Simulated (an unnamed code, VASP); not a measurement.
ZnO in VASP and in the unnamed code

The input POSCAR:

```
ZnO
1.0
    0.0000000000      2.1337703864      2.1337703864
    2.1337703864      0.0000000000      2.1337703864
    2.1337703864      2.1337703864      0.0000000000
Zn O
1 1
Direct
    0.0000000000      0.0000000000      0.0000000000
    0.5000000000      0.5000000000      0.5000000000
```

The input INCAR.step1:

```
SYSTEM = ZnO
PREC = Accurate ; ENCUT = 520
EDIFF = 1E-5 ; ISMEAR = 0
SIGMA = 0.01 ; LREAL = .FALSE.
LASPH = .TRUE. ; NELM = 120
ALGO = Normal ; ISIF = 2
LWAVE = .TRUE. ; GGA = PE
NBANDS = 16 ; GGA_COMPAT = .FALSE.
KPAR = 4
```

The input INCAR.step2:

```
SYSTEM = ZnO
PREC = Accurate ; ENCUT = 520
EDIFF = 1E-6 ; ISMEAR = 0
SIGMA = 0.01 ; LREAL = .FALSE.
LASPH = .TRUE. ; NELM = 120
ALGO = Normal ; ISIF = 2
LWAVE = .FALSE. ; LCHARG = .TRUE.
GGA = PE ; LHFCALC = .TRUE.
HFSCREEN = 0.2079 ; PRECFOCK = Normal
LVHAR = .TRUE. ; ISTART = 1
NBANDS = 16 ; GGA_COMPAT = .FALSE.
KPAR = 4
```

The input KPOINTS:

```
Automatic mesh
0
G
  8 8 8
  0 0 0
```

Input for the unnamed code:

```yaml
crystal:
  lattice:
    - [0.0, 2.1337703864, 2.1337703864]
    - [2.1337703864, 0.0, 2.1337703864]
    - [2.1337703864, 2.1337703864, 0.0]
  atoms:
    - { symbol: Zn, position: [0.0, 0.0, 0.0] }
    - { symbol: O, position: [0.5, 0.5, 0.5] }
kpoints:
  mp_grid: { grid: [8, 8, 8] }
  band_path:
    path:
      - [0.0, 0.0, 0.0]
      - [0.5, 0.0, 0.5]
      - [0.625, 0.25, 0.625]
      - [0.375, 0.375, 0.75]
      - [0.5, 0.5, 0.5]
      - [0.5, 0.25, 0.75]
    npoints: 1
hamiltonian:
  xc: hse06
scf:
  occupations: { method: fixed }
  n_extra_bands: 4
output:
  forces: true
  stress: true
  eigenvalues: true
```

Alike in both runs: task single point; functional HSE06; k mesh 8 × 8 × 8; no spin polarisation.

```csv
,VASP,unnamed code
version,VASP 6.6.1,unnamed code
potentials or method,"VASP PAW PBE potentials, release 64 (Zn, O)","plane waves, PAW"
plane-wave cutoff (eV),520,420
occupations,"gaussian, width 0.01 eV",fixed
valence electrons in the cell,18,18
```

The unnamed code gave:

```
gap on the k mesh at the Fermi level (eV) : 2.74
pressure (GPa)                            : 0.9
```

Question: Which values does VASP return?

Answer: gap on the k mesh at the Fermi level (eV): 2.67; pressure (GPa): 2.4.

The unnamed code's warnings: stress exchange threshold loose, stress scf threshold loose.
